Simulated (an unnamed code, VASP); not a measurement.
**Mg2Si in VASP and in the unnamed code**

```
Mg Si
1.0
     0.00000    3.25722    3.25722
     3.25722    0.00000    3.25722
     3.25722    3.25722    0.00000
Mg Si
2 1
Direct
  0.75000 0.75000 0.75000
  0.25000 0.25000 0.25000
  0.00000 0.00000 0.00000
```

Alike in both runs: task single point; functional PBE; k mesh 6 × 6 × 6; occupations gaussian, width 0.1 eV; no spin polarisation.

|  | VASP | unnamed code |
| --- | --- | --- |
| version | VASP 6.6.1 | unnamed code |
| potentials or method | VASP PAW PBE potentials, release 64 (Mg, Si) | scalar-relativistic, plane waves, PAW |
| plane-wave cutoff (eV) | 600 | 420 |
| valence electrons in the cell | 8 | 24 |

```tsv
	VASP	unnamed code	unnamed code less VASP
gap on the k mesh at the Fermi level (eV)	0.29	0.29	+0.001
least direct gap on the mesh (eV)	1.43	1.44	+0.004
pressure (GPa)	-3.4	-3.3	+0.12
```

VASP's potentials hold 8 valence electrons a cell and the unnamed code's 24, so a difference there can come from the potentials and not from the codes.
